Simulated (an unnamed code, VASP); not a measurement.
**Two plane-wave programs on TePdS**

```xyz
3
Lattice="3.8191 0.0000 0.0000 -1.9096 3.3074 0.0000 0.0000 0.0000 32.0000" Properties=species:S:1:pos:R:3 pbc="T T T"
Pd    0.0000    0.0000   16.0967
S     0.0000    2.2050   17.2865
Te    1.9096    1.1025   14.6168
```

Change from the starting cell: biaxial strain +0.020, atoms relaxed.

Alike in both runs: task relaxation of the atoms; functional PBE; dispersion D3(BJ); k mesh 12 × 12 × 1; occupations gaussian, width 0.02 eV; no spin polarisation.

```csv
,VASP,unnamed code
version,VASP 6.6.1,unnamed code
potentials or method,"VASP PAW PBE potentials, release 64 (Pd, S, Te), cutoff 450 eV","scalar-relativistic, plane waves, PAW"
valence electrons in the cell,22,40
```

```csv
,VASP,unnamed code,unnamed code less VASP
"gap on the k mesh at the Fermi level, each at its own relaxed structure (eV)",0.51,0.51,-0.002
```

VASP's potentials hold 22 valence electrons a cell and the unnamed code's 40, so a difference there can come from the potentials and not from the codes. The unnamed code's warnings: stress scf threshold loose.

Spin-orbit coupling is off throughout.
